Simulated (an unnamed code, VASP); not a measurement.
# Two plane-wave programs on Ir

```
Ir
1.0
     2.82892    0.00000    0.00000
    -1.41446    2.44992    0.00000
     0.00000    0.00000    4.22101
Ir
2
Direct
  0.66667 0.33333 0.75000
  0.33333 0.66667 0.25000
```

Alike in both runs: task single point; functional r2SCAN; k mesh 24 × 24 × 12; occupations gaussian, width 0.15 eV; no spin polarisation.

|  | VASP | unnamed code |
| --- | --- | --- |
| version | VASP 6.6.1 | unnamed code |
| potentials or method | VASP PAW PBE potentials, release 64 (Ir) | scalar-relativistic, plane waves, PAW |
| plane-wave cutoff (eV) | 520 | 500 |
| valence electrons in the cell | 18 | 34 |

|  | VASP | unnamed code | unnamed code less VASP |
| --- | --- | --- | --- |
| gap on the k mesh at the Fermi level (eV) | none | none | - |
| pressure (GPa) | -3.3 | -5.5 | -2.27 |
| traceless stress, the component that is largest in VASP (GPa) | 16.27 | 15.95 | -0.321 |

VASP's potentials were made for PBE, not for r2SCAN. A gap of «none» marks a metal or a gap that the smearing closes. VASP's potentials hold 18 valence electrons a cell and the unnamed code's 34, so a difference there can come from the potentials and not from the codes.

Spin-orbit coupling is off throughout.

How long it took:

- unnamed code: 47 s of wall time on 1 thread of an Arm Neoverse N1, started by `dft run input.yaml --threads 1 --pin off --max-ram 2560MiB --backend cpu --events-out ev --progress --plain --runs-dir out`.

Each time is that of a single run on a host shared with other jobs, which can slow it. A run may also have computed things that aren't shown. The unnamed code was a development build.
